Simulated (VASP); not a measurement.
# TiB2 (Fmm2) in VASP: single point with PBE

Aim: the single point of TiB2 with PBE.

Program: VASP 6.6.1. These are calculated values, not measurements. Logs are shortened: lines on timing, memory, paths and dates and some standing lists are left out, and cuts for length are marked.

## (1) The cell of the first run

Symmetry: Fmm2, No. 42, orthorhombic system. Conventional cell: a = 3.032 Å, b = 5.252 Å, c = 20.041 Å, α = 90.00°, β = 90.00°, γ = 90.00°. Within 2.8 Å of Ti (site symmetry mm2) lie 8 B at 2.15 to 2.38 Å. Ti (site symmetry mm2) has 12 B at 2.38 Å and 7 Ti at 3.03 to 3.22 Å within 3.3 Å. Within 3.3 Å of Ti (site symmetry mm2) lie 12 B at 2.38 Å and 8 Ti at 3.03 to 3.22 Å. B (site symmetry m) has 3 B at 1.75 Å and 4 Ti at 2.15 to 2.38 Å within 2.4 Å. Within 2.4 Å of B (site symmetry m) lie 3 B at 1.75 Å and 6 Ti at 2.38 Å. Within 2.4 Å of B (site symmetry m) lie 3 B at 1.75 Å and 6 Ti at 2.38 Å.

## (2) Single point, PBE (the part above a cut slid along it)

Input file INCAR:

```
PREC = Accurate
ENCUT = 640
EDIFF = 1E-6
ISMEAR = 0
SIGMA = 0.15
LREAL = False
LASPH = True
NELM = 120
ALGO = Normal
ISIF = 2
LWAVE = False
LCHARG = False
GGA = PE
ISYM = 0
NBANDS = 37
GGA_COMPAT = False
KPAR = 8
```

Input file KPOINTS:

```
regular mesh
0
Gamma
  15 15 4
```

Input file POSCAR:

```
TiB2
1.0
   -1.5160209380     -2.6258252899      0.0000000000
    1.5160209380     -2.6258252899      0.0000000000
   -0.7580104690     -1.3129126450     10.0202647790
Ti B
3 6
Direct
   -0.4423160667      0.0000000000      0.8846321335
   -0.1206258057      0.0000000000      0.2412516113
   -0.2814709362      0.0000000000      0.5629418724
    0.6264634263      0.6666666667      0.0804064808
    0.4656182957      0.6666666667      0.4020967419
    0.3047731652      0.6666666667      0.7237870030
    0.2931300930      0.3333333333      0.0804064808
    0.1322849624      0.3333333333      0.4020967419
   -0.0285601681      0.3333333333      0.7237870030
```

Potentials or basis: VASP PAW PBE potentials, release 64 (Ti_sv, B).

Run with:

```
$ cat potpaw_PBE.64/Ti_sv/POTCAR potpaw_PBE.64/B/POTCAR > POTCAR
$ mpirun -np 8 vasp_std > vasp.out
```

OUTCAR:

```text
PREC = Accurate
   ENCUT = 640
   EDIFF = 1E-6
   ISMEAR = 0
   LREAL = False
   LASPH = True
   NELM = 120
   ISIF = 2
   GGA = PE
   ISYM = 0

 ion  position               nearest neighbor table
   1  0.558  0.000  0.885-   4 2.15   7 2.15   9 2.38   6 2.38   6 2.38   9 2.38   6 2.38   9 2.38

   2  0.879  0.000  0.241-   4 2.38   7 2.38   4 2.38   7 2.38   7 2.38   4 2.38   5 2.38   8 2.38
                             8 2.38   8 2.38   5 2.38   5 2.38
   3  0.719  0.000  0.563-   8 2.38   5 2.38   5 2.38   8 2.38   5 2.38   8 2.38   6 2.38   9 2.38
                             9 2.38   9 2.38   6 2.38   6 2.38
   4  0.626  0.667  0.080-   7 1.75   7 1.75   7 1.75   1 2.15   2 2.38   2 2.38   2 2.38
   5  0.466  0.667  0.402-   8 1.75   8 1.75   8 1.75   3 2.38   3 2.38   3 2.38   2 2.38   2 2.38
                             2 2.38
   6  0.305  0.667  0.724-   9 1.75   9 1.75   9 1.75   1 2.38   1 2.38   1 2.38   3 2.38   3 2.38
                             3 2.38
   7  0.293  0.333  0.080-   4 1.75   4 1.75   4 1.75   1 2.15   2 2.38   2 2.38   2 2.38
   8  0.132  0.333  0.402-   5 1.75   5 1.75   5 1.75   3 2.38   3 2.38   3 2.38   2 2.38   2 2.38
                             2 2.38
   9  0.971  0.333  0.724-   6 1.75   6 1.75   6 1.75   1 2.38   1 2.38   1 2.38   3 2.38   3 2.38
                             3 2.38

IMPORTANT INFORMATION: All symmetrisations will be switched off!
NOSYMM: (Re-)initialisation of all symmetry stuff for point group C_1.

----------------------------------------------------------------------------------------

                                     Primitive cell

  volume of cell :      79.7775

  direct lattice vectors                    reciprocal lattice vectors
    -1.516020938 -2.625825290  0.000000000    -0.329810748 -0.190416324 -0.049898881
     1.516020938 -2.625825290  0.000000000     0.329810748 -0.190416324 -0.000000000
    -0.758010469 -1.312912645 10.020264779     0.000000000  0.000000000  0.099797762

  length of vectors
     3.032041876  3.032041876 10.134299469     0.384087756  0.380832649  0.099797762

  position of ions in fractional coordinates (direct lattice)
     0.557683933  0.000000000  0.884632133
     0.879374194  0.000000000  0.241251611
     0.718529064  0.000000000  0.562941872
     0.626463426  0.666666667  0.080406481
     0.465618296  0.666666667  0.402096742
     0.304773165  0.666666667  0.723787003
     0.293130093  0.333333333  0.080406481
     0.132284962  0.333333333  0.402096742
     0.971439832  0.333333333  0.723787003

  ion indices of the primitive-cell ions
   primitive index   ion index
                 1           1
                 2           2
                 3           3
                 4           4
                 5           5
                 6           6
                 7           7
                 8           8
[... 108 lines left out ...]
   EMIN   =  10.00;   EMAX   =-10.00  energy-range for DOS
   EFERMI =   0.00;   METHOD = LEGACY
   ISMEAR =     0;   SIGMA  =   0.15  broadening in eV -4-tet -1-fermi 0-gaus
   EFERMI_NEDOS =   21; number of points for ismear=-14 and -15
   IALGO  =     38    algorithm
   IMIX   =      4    mixing-type and parameters
     AMIX     =   0.40;   BMIX     =  1.00
     AMIX_MAG =   1.60;   BMIX_MAG =  1.00
  volume/ion in A,a.u.               =       8.86        59.82
  Fermi-wavevector in a.u.,A,eV,Ry     =   1.437406  2.716303 28.111473  2.066135
  Thomas-Fermi vector in A             =   2.556487
   LORBIT       =      0    0 simple, 1 ext, 2 COOP (PROOUT), +10 PAW based schemes
   GGA     = PE    functional components
   LHFCALC =     F    Hartree Fock is set to
   AEXX    =    0.0000 exact exchange contribution
   IVDW    =     0    specifies the selected vdW correction
   LEPSILON=     F    determine dielectric tensor
   LRPA    =     F    only Hartree local field effects (RPA)
 non-spin polarized calculation
 Gauss-broadening in eV      SIGMA  =   0.15
  energy-cutoff  :      640.00
  volume of cell :       79.78
 maximum number of plane-waves:      2957
 NGX is ok and might be reduce to    28

 number of electron      53.9999999 magnetization

 Free energy of the ion-electron system (eV)
  ---------------------------------------------------
  ext. energy  EPLUGINS =         0.00000000
  ---------------------------------------------------
  free energy    TOTEN  =       -71.26873209 eV

  energy without entropy =      -71.23485892  energy(sigma->0) =      -71.25179551

 E-fermi :   9.4332     XC(G=0): -12.5445

 val. band max:        9.4226618835   @ k =  -0.4000   0.4667   0.0000
 cond. band min:       9.4423331527   @ k =  -0.4667  -0.4000   0.2500
 fundamental gap:      0.0196712692
 Fermi energy:         9.4331502800

 k-point     1 :       0.0000    0.0000    0.0000
  band No.  band energies     occupation
      1     -47.4668      2.00000
      2     -47.4600      2.00000
      3     -47.4175      2.00000
      4     -23.9543      2.00000
      5     -23.9087      2.00000
      6     -23.7978      2.00000
[... 949 lines left out ...]
     36      12.1724      0.00000
     37      12.2735      0.00000

 [... further k-points ...]

------------------------ aborting loop because EDIFF is reached ----------------------------------------

  FORCE on cell =-STRESS in cart. coord.  units (eV):
  Direction    XX          YY          ZZ          XY          YZ          ZX
  --------------------------------------------------------------------------------------
  -------------------------------------------------------------------------------------
  Total       -0.5220953      0.2162103      3.7066800      0.6393905      0.0051398      0.0029704
  in kB      -10.4852821      4.3421692     74.4415583     12.8409315      0.1032239      0.0596554
  external PRESSURE =      22.7661485 kB  Pullay stress =       0.0000000 kB

 VOLUME and BASIS-vectors are now :
 -----------------------------------------------------------------------------
  energy-cutoff  :      640.00
  volume of cell :       79.78
      direct lattice vectors                 reciprocal lattice vectors
    -1.516020938 -2.625825290  0.000000000    -0.329810748 -0.190416324 -0.049898881
     1.516020938 -2.625825290  0.000000000     0.329810748 -0.190416324 -0.000000000
    -0.758010469 -1.312912645 10.020264779     0.000000000  0.000000000  0.099797762

 POSITION                                       TOTAL-FORCE (eV/Angst)
 -----------------------------------------------------------------------------------
     -1.51602     -2.62583      8.86425        -0.001054     -0.001820     -2.720365
     -1.51602     -2.62583      2.41741        -0.000217     -0.000381     -0.037192
     -1.51602     -2.62583      5.64083         0.000312      0.000550     -0.081622
      0.00000     -3.50110      0.80569        -0.640024      0.370730      1.137767
      0.00000     -3.50110      4.02912        -0.047683      0.027500      0.006394
      0.00000     -3.50110      7.25254        -0.094580      0.054524      0.275428
     -0.00000     -1.75055      0.80569         0.641075     -0.368912      1.137768
     -0.00000     -1.75055      4.02912         0.047659     -0.027544      0.006394
     -1.51602     -4.37638      7.25254         0.094511     -0.054647      0.275428
 -----------------------------------------------------------------------------------
    total drift:                                0.000084      0.000160     -0.000170

  FREE ENERGIE OF THE ION-ELECTRON SYSTEM (eV)
  ---------------------------------------------------
  free  energy   TOTEN  =       -71.2687320939 eV

  energy  without entropy=      -71.2348589208  energy(sigma->0) =      -71.25179551
```

It took 8.9 min on 8 MPI ranks of Intel Xeon Platinum 8259CL at 2.50GHz (Skylake/Cascade Lake), shared host; peak memory 1.3 GiB.

What came out:

| Quantity | Value |
| --- | --- |
| Free energy | -71.2687 eV |
| Pressure | 2.3 GPa |
| Largest force | 2.720 eV/Å |
| Band gap on the k mesh | zero (bands 27 and 28 overlap by 0.65 eV) |

Forces on the atoms (eV/Å):
```
Ti  -0.001 -0.002 -2.720
Ti   0.000  0.000 -0.037
Ti   0.000  0.001 -0.082
B   -0.640  0.371  1.138
B   -0.048  0.028  0.006
B   -0.095  0.055  0.275
B    0.641 -0.369  1.138
B    0.048 -0.028  0.006
B    0.095 -0.055  0.275
```

Stress tensor (GPa, compression positive):
```
-1.05  1.28  0.01
 1.28  0.43  0.01
 0.01  0.01  7.44
```

Caveat: the cell differs from its parent crystal (the part above a cut slid along it); the stress differs along the axes, from -1 to 7 GPa; forces of over 1 eV/Å act on the atoms, so gaps and moduli don't describe the material at rest.
